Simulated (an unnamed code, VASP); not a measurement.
# ZnAg: VASP beside the unnamed code

```
Zn Ag
1.0
     3.15600    0.00000    0.00000
     0.00000    3.15600    0.00000
     0.00000    0.00000    3.15600
Zn Ag
1 1
Direct
  0.47000 0.47000 0.47000
  0.03000 0.03000 0.03000
```

Change from the starting cell: shortest bond scaled by 0.88, LAPW.

Alike in both runs: task single point; functional PBEsol; k mesh 10 × 10 × 10; occupations fermi-dirac, width 0.05 eV; no spin polarisation.

```csv
,VASP,unnamed code
version,VASP 6.6.1,unnamed code
potentials or method,"VASP PAW PBE potentials, release 64 (Zn, Ag), cutoff 520 eV","all-electron LAPW, scalar-relativistic"
```

VASP gave:

| Item | Value |
| --- | --- |
| pressure (GPa) | 1.1 |
| traceless stress, the component that is largest in VASP (GPa) | 3.31 |
| rms of the force components (eV/Å) | 0.844 |

Question: Which values does the unnamed code return?

Answer: Pressure (GPa): 0.9; traceless stress, the component that is largest in VASP (GPa): 3.28; rms of the force components (eV/Å): 0.834.

VASP's potentials were made for PBE, not for PBEsol. Atom by atom the forces differ by 0.010 eV/Å (rms over components). The unnamed code ran all-electron here, and VASP with PAW potentials.

Time and hardware:

|  | VASP | unnamed code |
| --- | --- | --- |
| wall time | not given | 23 s |
| run on | 1 core | 1 thread |
| processor | Intel Xeon 6975P-C (Granite Rapids) | AMD EPYC 9R45 (Zen 5) |
| launch command | `mpirun -np 1 vasp_std > vasp.out` | `dft run input.yaml --threads 1 --pin off --max-ram 2048MiB --backend cpu --events-out ev --progress --plain --runs-dir out` |

Each run was timed once on a host shared with other jobs, which can slow it. A run may also have computed things that aren't shown. The unnamed code was a development build. These times show the scale of the cost.
